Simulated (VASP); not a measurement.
# RbRe3Ru2: single point with PBE

RbRe3Ru2:

```xyz
6
Lattice="3.2925 0.0000 0.0000 0.0000 3.2925 0.0000 0.0000 0.0000 11.0365" Properties=species:S:1:pos:R:3 pbc="T T T"
Rb    1.6462    1.6462    5.5182
Re    0.0000    0.0000    8.4944
Re    0.0000    0.0000    0.0000
Re    0.0000    0.0000    2.5421
Ru    1.6462    1.6462    9.4682
Ru    1.6462    1.6462    1.5682
```

| Property | Result |
| --- | --- |
| Program | VASP 6.6.1 |
| Task | single point |
| Functional | PBE |
| Potentials or basis | VASP PAW PBE potentials, release 64 (Rb_sv, Re_sv_GW, Ru_sv) |
| Cutoff | 560 eV |
| k mesh | 12 × 12 × 4 |
| Occupations | gaussian, width 0.1 eV |
| Spin | no spin polarisation |
| Dipole correction | no |
| Further INCAR settings | ALGO = Normal; EDIFF = 1e-06; NBANDS = 52 |

| Item | Value |
| --- | --- |
| Pressure | -0.6 GPa |
| Largest force | 0.006 eV/Å |
| Band gap on the k mesh | zero (bands 43 and 44 overlap by 1.34 eV) |

Forces on the atoms (eV/Å):
```
Rb   0.000  0.000  0.000
Re   0.000  0.000  0.006
Re   0.000  0.000  0.000
Re   0.000  0.000 -0.006
Ru   0.000  0.000 -0.002
Ru   0.000  0.000  0.002
```

Levels at points of the mesh, in eV from the Fermi level:
| k point | band 41 | band 42 | band 43 | band 44 | band 45 | band 46 |
| --- | --- | --- | --- | --- | --- | --- |
| (0.00, 0.00, 0.00) | -1.28 | -1.03 | -0.66 | -0.66 | -0.23 | 0.09 |
| (0.50, 0.00, 0.00) | -0.20 | 0.23 | 0.66 | 0.88 | 1.11 | 1.23 |
| (0.50, 0.50, 0.00) | -0.69 | -0.65 | -0.65 | -0.36 | -0.36 | 0.04 |
| (0.00, 0.00, 0.50) | -1.28 | -1.28 | -0.69 | -0.69 | 0.10 | 0.34 |
| (0.50, 0.00, 0.50) | 0.01 | 0.22 | 0.54 | 0.60 | 0.71 | 1.10 |
| (0.50, 0.50, 0.50) | -0.94 | -0.69 | -0.65 | 0.01 | 0.01 | 0.60 |

It took 9.7 min on 1 thread of AMD EPYC 9R45 96-Core Processor (Zen 5), with other jobs on the host, peak memory 0.58 GiB.

Caveat: spin-orbit coupling is left out, which moves the levels of the heavy elements.
